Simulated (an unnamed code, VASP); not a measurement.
## Two plane-wave programs on CaO

```
CELL_PARAMETERS angstrom
0.00000 2.35368 2.35368
2.35368 0.00000 2.35368
2.35368 2.35368 0.00000
ATOMIC_POSITIONS crystal
Ca 0.00000 0.00000 0.00000
O 0.50000 0.50000 0.50000
```

Alike in both runs: functional LDA; k mesh 8 × 8 × 8; occupations gaussian, width 0.02 eV; no spin polarisation.

The unnamed code relaxed the structure, and its values are those at the end. VASP's run is a single point on that final structure, the one shown.

```csv
,VASP,unnamed code
version,VASP 6.6.1,unnamed code
potentials or method,"VASP PAW LDA potentials, release 64 (Ca_sv, O), cutoff 600 eV","scalar-relativistic, plane waves, PAW"
valence electrons in the cell,16,16
```

```csv
,VASP,unnamed code,unnamed code less VASP
gap on the k mesh at the Fermi level (eV),3.42,3.45,+0.029
least direct gap on the mesh (eV),3.78,3.81,+0.030
pressure (GPa),0.9,0.0,-0.89
```

LDA's correlation is that of Perdew and Zunger in VASP and of Perdew and Wang (1992) in the unnamed code.

Cost of the runs:

|  | unnamed code | VASP |
| --- | --- | --- |
| wall time | 2.6 s | not given |
| run on | 2 threads | 1 core |
| processor | AMD EPYC 7R13 (Zen 3) | Intel Xeon Platinum 8375C (Ice Lake) |
| launch command | `dft run input.yaml --threads 2 --pin off --max-ram 32768MiB --backend cpu --events-out ev --progress --plain --runs-dir out` | `mpirun -np 1 vasp_std > vasp.out` |

Each run was timed once on a shared host, so it is rough. The unnamed code's time covers its whole relaxation, of 7 steps. The unnamed code was a development build. These times show the scale of the cost.
